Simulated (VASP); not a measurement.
A run of VASP 6.6.1:

INCAR

```
ALGO = Normal
EDIFF = 1E-6
ENCUT = 600
GGA = PE
GGA_COMPAT = False
ISIF = 2
ISMEAR = -1
ISPIN = 2
LASPH = True
LCHARG = False
LMAXMIX = 4
LORBIT = 11
LREAL = False
LWAVE = False
MAGMOM = 4 4
NBANDS = 19
NELM = 200
PREC = Accurate
SIGMA = 0.15
```

KPOINTS

```
k-points
0
Gamma
  3 3 3
```

The input POSCAR:

```
Fe
1.0
    2.4432590000      0.0441230000     -0.0493510000
    0.0441230000      2.5512330000     -0.0612550000
   -0.0493510000     -0.0612550000      2.5506820000
Fe
2
Direct
    0.2038690000      0.2301930000      0.1090670000
    0.6576360000      0.7262380000      0.5572440000
```

Potentials or basis: VASP PAW PBE potentials, release 64 (Fe).

Launch:

```console
$ cat potpaw_PBE.64/Fe/POTCAR > POTCAR
$ mpirun -np 1 vasp_std > vasp.out
```

Hardware: 1 thread of Intel(R) Xeon(R) Platinum 8375C CPU @ 2.90GHz (Ice Lake) (shared host).

**Question.** How long does it take, and how much memory?

**Answer.** Run time: 9 s on 1 thread of Intel(R) Xeon(R) Platinum 8375C CPU @ 2.90GHz (Ice Lake), on a shared host, peak memory 0.13 GiB. Counts: scf iterations 13, k points 14.
